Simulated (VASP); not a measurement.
Input of a VASP 6.6.1 run:

POSCAR

```
TePb
1.0
    0.0000000000      3.2310000000      3.2310000000
    3.2310000000      0.0000000000      3.2310000000
    3.2310000000      3.2310000000      0.0000000000
Pb Te
1 1
Direct
    0.0000000000      0.0000000000      0.0000000000
    0.5000000000      0.5000000000      0.5000000000
```

The input INCAR.step1:

```
PREC = Accurate
ENCUT = 520
EDIFF = 1E-5
ISMEAR = -1
SIGMA = 0.05
LREAL = F
LASPH = T
NELM = 80
ALGO = Normal
ISIF = 2
LWAVE = T
LCHARG = F
NBANDS = 17
GGA = PE
```

INCAR.step2

```
PREC = Accurate
ENCUT = 520
EDIFF = 1E-7
ISMEAR = -1
SIGMA = 0.05
LREAL = F
LASPH = T
NELM = 80
ALGO = Normal
ISIF = 2
LWAVE = F
LCHARG = F
GGA = PE
LHFCALC = T
HFSCREEN = 0.2079
PRECFOCK = Normal
NBANDS = 17
ISTART = 1
```

File KPOINTS:

```
Automatic mesh
0
Gamma
  4 4 4
```

Potentials or basis: VASP PAW PBE potentials, release 64 (Pb_d, Te).

Run with:

```bash
$ cat potpaw_PBE.64/Pb_d/POTCAR potpaw_PBE.64/Te/POTCAR > POTCAR
$ cp INCAR.step1 INCAR
$ mpirun -np 1 vasp_std > vasp.out
$ cp INCAR.step2 INCAR
$ mpirun -np 1 vasp_std > vasp.out
```

Question: What does it give for the band gap on the k mesh?

Answer: 1.08 eV.

Question: Predict the pressure.

Answer: 1.0 GPa.

Caveat: the k points lie up to 0.42 Å⁻¹ apart; the PAW data sets were made with another functional, which shifts forces and pressure a little; spin-orbit coupling is left out, which moves the levels of the heavy elements. A k mesh can miss the band edges.

The HSE06 single point behind this (2 atoms in its input) took 34 min of wall time on one MPI rank of AMD EPYC 7R43 (Zen 3). The host was shared, so the time is rough.
